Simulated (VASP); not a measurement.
# InP in VASP: single point with PBE

Aim: the single point of InP with PBE.

Program: VASP 6.6.1. These are calculated values, not measurements. Logs are shortened: lines on timing, memory, paths and dates and some standing lists are left out, and cuts for length are marked.

**1. The cell of the first run**

The cell holds a slab with vacuum, 32 atoms: a = 8.429 Å, b = 11.920 Å, c = 22.322 Å, α = 90.00°, β = 90.00°, γ = 90.00°.

**2. Single point, PBE**

File INCAR:

```
PREC     = Accurate       # precision mode
ENCUT    = 520            # plane-wave cutoff, eV
EDIFF    = 1E-6           # SCF threshold, eV
ISMEAR   = 0              # smearing method
SIGMA    = 0.05           # smearing width, eV
LREAL    = Auto         
LASPH    = True           # aspherical terms in the spheres
NELM     = 80             # most SCF steps
ALGO     = Normal         # electronic algorithm
ISIF     = 2              # what is computed and relaxed
LWAVE    = False          # write WAVECAR
LCHARG   = True           # write CHGCAR
LDIPOL   = True         
IDIPOL   = 3            
DIPOL    = 0.5 0.5 0.500
GGA      = PE             # functional
LELF     = True           # ELF
LVHAR    = True         
LVACPOTAV= True         
NBANDS   = 166            # bands
NCORE    = 2
```

File KPOINTS:

```
regular mesh
0
Gamma
  2 2 1
```

File POSCAR:

```
InP
1.0
    8.4288095852      0.0000000000      0.0000000000
    0.0000000000     11.9201368300      0.0000000000
    0.0000000000      0.0000000000     22.3216071889
In P
16 16
Direct
    0.2500000000      0.7500000000      0.3583971321
    0.2500000000      0.2500000000      0.3583971321
    0.7500000000      0.7500000000      0.3583971321
    0.7500000000      0.2500000000      0.3583971321
    0.5000000000      0.5000000000      0.4527990440
    0.5000000000      0.0000000000      0.4527990440
    0.0000000000      0.5000000000      0.4527990440
    0.0000000000      0.0000000000      0.4527990440
    0.7500000000      0.2509499322      0.5516134522
    0.7500000000      0.7509499322      0.5516134522
    0.2500000000      0.2509499322      0.5516134522
    0.2500000000      0.7509499322      0.5516134522
    0.0000000000     -0.0311746249      0.6234837354
    0.0000000000      0.4688253751      0.6234837354
    0.5000000000     -0.0311746249      0.6234837354
    0.5000000000      0.4688253751      0.6234837354
    0.5000000000      0.1250000000      0.3583971321
    0.5000000000      0.6250000000      0.3583971321
    0.0000000000      0.1250000000      0.3583971321
    0.0000000000      0.6250000000      0.3583971321
    0.7500000000      0.8750000000      0.4527990440
    0.7500000000      0.3750000000      0.4527990440
    0.2500000000      0.8750000000      0.4527990440
    0.2500000000      0.3750000000      0.4527990440
    0.0000000000      0.6273297146      0.5478895524
    0.0000000000      0.1273297146      0.5478895524
    0.5000000000      0.6273297146      0.5478895524
    0.5000000000      0.1273297146      0.5478895524
    0.2500000000      0.3622456578      0.6511792963
    0.2500000000      0.8622456578      0.6511792963
    0.7500000000      0.3622456578      0.6511792963
    0.7500000000      0.8622456578      0.6511792963
```

Potentials or basis: VASP PAW PBE potentials, release 64 (In_d, P).

The run is started by

```
$ cat potpaw_PBE.64/In_d/POTCAR potpaw_PBE.64/P/POTCAR > POTCAR
$ mpirun -np 8 vasp_std > vasp.out
```

OUTCAR:

```text
PREC = Accurate
   ENCUT = 520
   EDIFF = 1E-6
   ISMEAR = 0
   LREAL = Auto
   LASPH = True
   NELM = 80
   ISIF = 2
   GGA = PE

 ion  position               nearest neighbor table
   1  0.250  0.750  0.358-  23 2.58  20 2.58  18 2.58
   2  0.250  0.250  0.358-  24 2.58  19 2.58  17 2.58
   3  0.750  0.750  0.358-  21 2.58  20 2.58  18 2.58
   4  0.750  0.250  0.358-  22 2.58  19 2.58  17 2.58
   5  0.500  0.500  0.453-  18 2.58  22 2.58  24 2.58  27 2.61  16 3.83
   6  0.500  0.000  0.453-  17 2.58  21 2.58  23 2.58  28 2.61  15 3.83
   7  0.000  0.500  0.453-  20 2.58  22 2.58  24 2.58  25 2.61  14 3.83
   8  0.000  0.000  0.453-  19 2.58  21 2.58  23 2.58  26 2.61  13 3.83
   9  0.750  0.251  0.552-  26 2.57  28 2.57  31 2.59  22 2.66  14 3.71  16 3.71
  10  0.750  0.751  0.552-  25 2.57  27 2.57  32 2.59  21 2.66  13 3.71  15 3.71
  11  0.250  0.251  0.552-  26 2.57  28 2.57  29 2.59  24 2.66  14 3.71  16 3.71
  12  0.250  0.751  0.552-  25 2.57  27 2.57  30 2.59  23 2.66  13 3.71  15 3.71
  13  0.000  0.969  0.623-  26 2.53  30 2.54  32 2.54  12 3.71  10 3.71   8 3.83
  14  0.000  0.469  0.623-  25 2.53  29 2.54  31 2.54  11 3.71   9 3.71   7 3.83
  15  0.500  0.969  0.623-  28 2.53  30 2.54  32 2.54  12 3.71  10 3.71   6 3.83
  16  0.500  0.469  0.623-  27 2.53  29 2.54  31 2.54  11 3.71   9 3.71   5 3.83
  17  0.500  0.125  0.358-   6 2.58   4 2.58   2 2.58
  18  0.500  0.625  0.358-   5 2.58   3 2.58   1 2.58
  19  0.000  0.125  0.358-   8 2.58   4 2.58   2 2.58
  20  0.000  0.625  0.358-   7 2.58   3 2.58   1 2.58
  21  0.750  0.875  0.453-   3 2.58   6 2.58   8 2.58  10 2.66
  22  0.750  0.375  0.453-   4 2.58   5 2.58   7 2.58   9 2.66
[... 16 lines left out ...]
  Lattice vectors:

 A1 = (   8.4288095852,   0.0000000000,   0.0000000000)
 A2 = (   0.0000000000,  11.9201368300,   0.0000000000)
 A3 = (   0.0000000000,   0.0000000000,  22.3216071889)

Analysis of symmetry for initial positions (statically):
=====================================================================
 Subroutine PRICEL returns following result:

  LATTYP: Found a simple orthorhombic cell.
 ALAT       =     4.2144047926
 B/A-ratio  =     1.4142135624
 C/A-ratio  =     5.2965028960

  Lattice vectors:

 A1 = (   4.2144047926,   0.0000000000,   0.0000000000)
 A2 = (   0.0000000000,   5.9600684150,   0.0000000000)
 A3 = (   0.0000000000,   0.0000000000,  22.3216071889)

   4 primitive cells build up your supercell.

 Routine SETGRP: Setting up the symmetry group for a
 simple orthorhombic supercell.

 Subroutine GETGRP returns: Found  2 space group operations
 (whereof  2 operations were pure point group operations)
 out of a pool of  8 trial point group operations.

The static configuration has the point symmetry C_1h.

Analysis of symmetry for dynamics (positions and initial velocities):
=====================================================================
 Subroutine PRICEL returns following result:

  LATTYP: Found a simple orthorhombic cell.
 ALAT       =     4.2144047926
 B/A-ratio  =     1.4142135624
 C/A-ratio  =     5.2965028960

  Lattice vectors:

 A1 = (   4.2144047926,   0.0000000000,   0.0000000000)
 A2 = (   0.0000000000,   5.9600684150,   0.0000000000)
 A3 = (   0.0000000000,   0.0000000000,  22.3216071889)

   4 primitive cells build up your supercell.

 Routine SETGRP: Setting up the symmetry group for a
 simple orthorhombic supercell.

 Subroutine GETGRP returns: Found  2 space group operations
 (whereof  2 operations were pure point group operations)
 out of a pool of  8 trial point group operations.

The dynamic configuration has the point symmetry C_1h.

 Subroutine INISYM returns: Found  2 space group operations
 (whereof  2 operations are pure point group operations),
 and found     4 'primitive' translations

----------------------------------------------------------------------------------------

                                     Primitive cell

  volume of cell :     560.6773

  direct lattice vectors                    reciprocal lattice vectors
     4.214404793  0.000000000  0.000000000     0.237281431  0.000000000  0.000000000
     0.000000000  5.960068415  0.000000000     0.000000000  0.167783309  0.000000000
     0.000000000  0.000000000 22.321607189     0.000000000  0.000000000  0.044799642

  length of vectors
     4.214404793  5.960068415 22.321607189     0.237281431  0.167783309  0.044799642

  position of ions in fractional coordinates (direct lattice)
     0.500000000  0.500000000  0.358397132
     0.000000000  0.000000000  0.452799044
     0.500000000  0.501899864  0.551613452
     0.000000000  0.937650750  0.623483735
     0.000000000  0.250000000  0.358397132
     0.500000000  0.750000000  0.452799044
     0.000000000  0.254659429  0.547889552
     0.500000000  0.724491316  0.651179296

  ion indices of the primitive-cell ions
   primitive index   ion index
                 1           1
                 2           5
                 3          12
                 4          13
                 5          18
                 6          23
                 7          25
                 8          30

----------------------------------------------------------------------------------------

 KPOINTS: regular mesh

Automatic generation of k-mesh.
 Grid dimensions read from file:
 generate k-points for:    2    2    1

 Generating k-lattice:

  Cartesian coordinates                     Fractional coordinates (reciprocal lattice)
     0.059320358  0.000000000  0.000000000     0.500000000  0.000000000  0.000000000
     0.000000000  0.041945827  0.000000000     0.000000000  0.500000000  0.000000000
     0.000000000  0.000000000  0.044799642     0.000000000  0.000000000  1.000000000

  Length of vectors
     0.059320358  0.041945827  0.044799642

  Shift w.r.t. Gamma in fractional coordinates (k-lattice)
     0.000000000  0.000000000  0.000000000

 Subroutine IBZKPT returns following result:
 ===========================================

 Found      4 irreducible k-points:

 Following reciprocal coordinates:
            Coordinates               Weight
  0.000000  0.000000  0.000000      1.000000
  0.500000  0.000000  0.000000      1.000000
  0.000000  0.500000  0.000000      1.000000
  0.500000  0.500000  0.000000      1.000000
   k-points           NKPTS =      4   k-points in BZ     NKDIM =      4   number of bands    NBANDS=    168
   number of dos      NEDOS =    301   number of ions     NIONS =     32
   total plane-waves  NPLWV = 967680
   dimension x,y,z NGX =    64 NGY =   90 NGZ =  168
   dimension x,y,z NGXF=   128 NGYF=  180 NGZF=  336
   ions per type =              16  16
   NGX,Y,Z   is equivalent  to a cutoff of  12.62, 12.55, 12.51 a.u.
   NGXF,Y,Z  is equivalent  to a cutoff of  25.25, 25.10, 25.02 a.u.
 SYSTEM =  unknown system
   PREC   = accura    normal or accurate (medium, high low for compatibility)
   ISTART =      0    job   : 0-new  1-cont  2-samecut
   ICHARG =      2    charge: 1-file 2-atom 10-const
   ISPIN  =      1    spin polarized calculation?
   LNONCOLLINEAR =      F non collinear calculations
   LSORBIT =      F    spin-orbit coupling
   LASPH  =      T    aspherical Exc in radial PAW
   ENCUT  =  520.0 eV  38.22 Ry    6.18 a.u.  15.67 22.16 41.50*2*pi/ulx,y,z
   NELM   =     80;   NELMIN=  2; NELMDL= -5     # of ELM steps
   EDIFF  = 0.1E-05   stopping-criterion for ELM
   LREAL  =      T    real-space projection
   EDIFFG = 0.1E-04   stopping-criterion for IOM
   NSW    =      0    number of steps for IOM
   IBRION =     -1    ionic relax: 0-MD 1-quasi-New 2-CG
   NFREE  =      0    steps in history (QN), initial steepest desc. (CG)
   ISIF   =      2    stress and relaxation
   ISYM   =      2    0-nonsym 1-usesym 2-fastsym
   POTIM  = 0.5000    time-step for ionic-motion
   TEBEG  =    0.0;   TEEND  =   0.0 temperature during run
   PSTRESS=    0.0 pullay stress
   NELECT =     288.0000    total number of electrons
   NUPDOWN=      -1.0000    fix difference up-down
   EMIN   =  10.00;   EMAX   =-10.00  energy-range for DOS
   EFERMI =   0.00;   METHOD = LEGACY
   ISMEAR =     0;   SIGMA  =   0.05  broadening in eV -4-tet -1-fermi 0-gaus
   EFERMI_NEDOS =   21; number of points for ismear=-14 and -15
   IALGO  =     38    algorithm
   IMIX   =      4    mixing-type and parameters
     AMIX     =   0.40;   BMIX     =  1.00
     AMIX_MAG =   1.60;   BMIX_MAG =  1.00
  volume/ion in A,a.u.               =      70.08       472.95
  Fermi-wavevector in a.u.,A,eV,Ry     =   0.825939  1.560799  9.281559  0.682175
  Thomas-Fermi vector in A             =   1.937885
   LORBIT       =      0    0 simple, 1 ext, 2 COOP (PROOUT), +10 PAW based schemes
   GGA     = PE    functional components
   LHFCALC =     F    Hartree Fock is set to
   AEXX    =    0.0000 exact exchange contribution
   IVDW    =     0    specifies the selected vdW correction
   LEPSILON=     F    determine dielectric tensor
   LRPA    =     F    only Hartree local field effects (RPA)
 non-spin polarized calculation
 Gauss-broadening in eV      SIGMA  =   0.05
  energy-cutoff  :      520.00
  volume of cell :     2242.71
 maximum number of plane-waves:     60461
 NGX is ok and might be reduce to    64

 number of electron     288.0000065 magnetization

 dipolmoment           0.000000      0.000000      0.141542 electrons x Angstroem

 Free energy of the ion-electron system (eV)
  ---------------------------------------------------
  ext. energy  EPLUGINS =         0.00000000
  ---------------------------------------------------
  free energy    TOTEN  =      -124.66709524 eV

  energy without entropy =     -124.66709524  energy(sigma->0) =     -124.66709524

 E-fermi :  -1.0752     XC(G=0):  -4.0541

 val. band max:       -1.3459188934   @ k =   0.0000   0.0000   0.0000
 cond. band min:      -0.6343077911   @ k =   0.0000   0.0000   0.0000
 fundamental gap:      0.7116111023
 Fermi energy:        -1.0752298836

 k-point     1 :       0.0000    0.0000    0.0000
  band No.  band energies     occupation
      1     -15.6947      2.00000
      2     -15.6784      2.00000
      3     -15.6783      2.00000
      4     -15.6533      2.00000
      5     -15.6076      2.00000
      6     -15.6035      2.00000
[... 625 lines left out ...]
    155       1.2112      0.00000
    156       1.2112      0.00000
 [bands above 156 left out]

------------------------ aborting loop because EDIFF is reached ----------------------------------------

  FORCE on cell =-STRESS in cart. coord.  units (eV):
  Direction    XX          YY          ZZ          XY          YZ          ZX
  --------------------------------------------------------------------------------------
  -------------------------------------------------------------------------------------
  Total       -5.6287019     -6.4361240     -0.8120056      0.0000000      5.9666349      0.0000000
  in kB       -4.0211094     -4.5979267     -0.5800917      0.0000000      4.2625266      0.0000000
  external PRESSURE =      -3.0663759 kB  Pullay stress =       0.0000000 kB

 VOLUME and BASIS-vectors are now :
 -----------------------------------------------------------------------------
  energy-cutoff  :      520.00
  volume of cell :     2242.71
      direct lattice vectors                 reciprocal lattice vectors
     8.428809585  0.000000000  0.000000000     0.118640715  0.000000000  0.000000000
     0.000000000 11.920136830  0.000000000     0.000000000  0.083891654  0.000000000
     0.000000000  0.000000000 22.321607189     0.000000000  0.000000000  0.044799642

 POSITION                                       TOTAL-FORCE (eV/Angst)
 -----------------------------------------------------------------------------------
      2.10720      8.94010      8.00000         0.000000     -1.034509      1.142681
      2.10720      2.98003      8.00000         0.000000     -1.034509      1.142681
      6.32161      8.94010      8.00000        -0.000000     -1.034509      1.142681
      6.32161      2.98003      8.00000         0.000000     -1.034509      1.142681
      4.21440      5.96007     10.10720        -0.000000      0.350542      0.012164
      4.21440      0.00000     10.10720        -0.000000      0.350542      0.012164
[... 24 lines left out ...]
      6.32161      4.31802     14.53537        -0.000000      0.015426     -0.002487
      6.32161     10.27809     14.53537        -0.000000      0.015426     -0.002487
 -----------------------------------------------------------------------------------
    total drift:                                0.000000     -0.086745     -0.047836

  FREE ENERGIE OF THE ION-ELECTRON SYSTEM (eV)
  ---------------------------------------------------
  free  energy   TOTEN  =      -124.6670952353 eV

  energy  without entropy=     -124.6670952353  energy(sigma->0) =     -124.66709524

 vacuum level on the upper side and lower side of the slab         3.735         3.480
```

Wall time 11 min (8 MPI ranks of AMD EPYC 7R43 (Zen 3), shared host); peak memory 0.47 GiB.

What came out:

```yaml
Free_energy: -124.6671 eV
Largest_force: 1.541 eV/Å
Band_gap_on_the_k_mesh: 0.71 eV
```

Forces in eV/Å, atoms in the order of the input:
```
In   0.000 -1.035  1.143
In   0.000 -1.035  1.143
In   0.000 -1.035  1.143
In   0.000 -1.035  1.143
In   0.000  0.351  0.012
In   0.000  0.351  0.012
In   0.000  0.351  0.012
In   0.000  0.351  0.012
In   0.000 -0.014  0.007
In   0.000 -0.014  0.007
In   0.000 -0.014  0.007
In   0.000 -0.014  0.007
In   0.000 -0.006 -0.004
In   0.000 -0.006 -0.004
In   0.000 -0.006 -0.004
In   0.000 -0.006 -0.004
P    0.000  0.328 -1.060
P    0.000  0.328 -1.060
P    0.000  0.328 -1.060
P    0.000  0.328 -1.060
P    0.000  0.362 -0.099
P    0.000  0.362 -0.099
P    0.000  0.362 -0.099
P    0.000  0.362 -0.099
P    0.000 -0.002  0.003
P    0.000 -0.002  0.003
P    0.000 -0.002  0.003
P    0.000 -0.002  0.003
P    0.000  0.015 -0.002
P    0.000  0.015 -0.002
P    0.000  0.015 -0.002
P    0.000  0.015 -0.002
```

Caveat: semilocal functionals underestimate gaps, and a narrow one can read as zero; spin-orbit coupling is left out, which moves the levels of the heavy elements.
